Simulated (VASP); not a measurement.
Wanted: the native input for a VASP 6.6.1 run.

```
Task                            : G0W0 quasiparticle levels
Functional                      : PBEsol
Potentials or basis             : VASP PAW PBE potentials, release 64 (Pb_d_GW, Se_GW)
Cutoff                          : 500 eV
k mesh                          : 3 × 3 × 3
Occupations                     : gaussian, width 0.01 eV
Spin                            : no spin polarisation
Dipole correction               : no
GW scheme                       : G0W0
GW iterations                   : 1
Cutoff of the response function : 80
Frequency points                : 48
Empty bands                     : 100
Further INCAR settings          : ALGO = EVGW0; EDIFF = 1e-08; NBANDS = 111
```

PbSe:

```
Pb Se
1.0
     0.00000    3.06065    3.06065
     3.06065    0.00000    3.06065
     3.06065    3.06065    0.00000
Pb Se
1 1
Direct
  0.00000 0.00000 0.00000
  0.50000 0.50000 0.50000
```

One way to write it, as run:

POSCAR

```
PbSe
1.0
    0.0000000000      3.0606500000      3.0606500000
    3.0606500000      0.0000000000      3.0606500000
    3.0606500000      3.0606500000      0.0000000000
Pb Se
1 1
Direct
    0.0000000000      0.0000000000      0.0000000000
    0.5000000000      0.5000000000      0.5000000000
```

INCAR.step1

```
PREC = Accurate
ENCUT = 500
EDIFF = 1E-8
ISMEAR = 0
SIGMA = 0.01
LREAL = False
LASPH = True
NELM = 60
ALGO = Normal
LWAVE = True
LCHARG = False
GGA = PS
```

INCAR.step2

```
PREC = Accurate
ENCUT = 500
EDIFF = 1E-8
ISMEAR = 0
SIGMA = 0.01
LREAL = False
LASPH = True
NELM = 1
ALGO = Exact
LWAVE = True
LCHARG = False
GGA = PS
NBANDS = 111
LOPTICS = True
ISTART = 1
```

INCAR.step3

```
PREC = Accurate
ENCUT = 500
EDIFF = 1E-8
ISMEAR = 0
SIGMA = 0.01
LREAL = False
LASPH = True
ALGO = EVGW0
LWAVE = False
LCHARG = False
GGA = PS
NELMGW = 1
NBANDS = 111
ENCUTGW = 80.0
NOMEGA = 48
PRECFOCK = Fast
ISTART = 1
NBANDSGW = 19
```

KPOINTS

```
Automatic mesh
0
Gamma
  3 3 3
```

Potentials or basis: VASP PAW PBE potentials, release 64 (Pb_d_GW, Se_GW).

Command:

```sh
$ cat potpaw_PBE.64/Pb_d_GW/POTCAR potpaw_PBE.64/Se_GW/POTCAR > POTCAR
$ cp INCAR.step1 INCAR
$ mpirun -np 1 vasp_std > vasp.out
$ cp INCAR.step2 INCAR
$ mpirun -np 1 vasp_std > vasp.out
$ cp INCAR.step3 INCAR
$ mpirun -np 1 vasp_std > vasp.out
```

Results of the run:

The band gap of the starting levels on the mesh is 1.98 eV and the least direct gap of the starting levels on the mesh is 1.98 eV.

Caveat: the k points lie up to 0.59 Å⁻¹ apart; this odd mesh misses L, so gap, dielectric constants and Born charges aren't listed; spin-orbit coupling is left out, which moves the levels of the heavy elements.

Run time: 77 s on 1 thread of Intel(R) Xeon(R) Platinum 8488C (Sapphire Rapids), with other jobs on the host, peak memory 0.47 GiB.
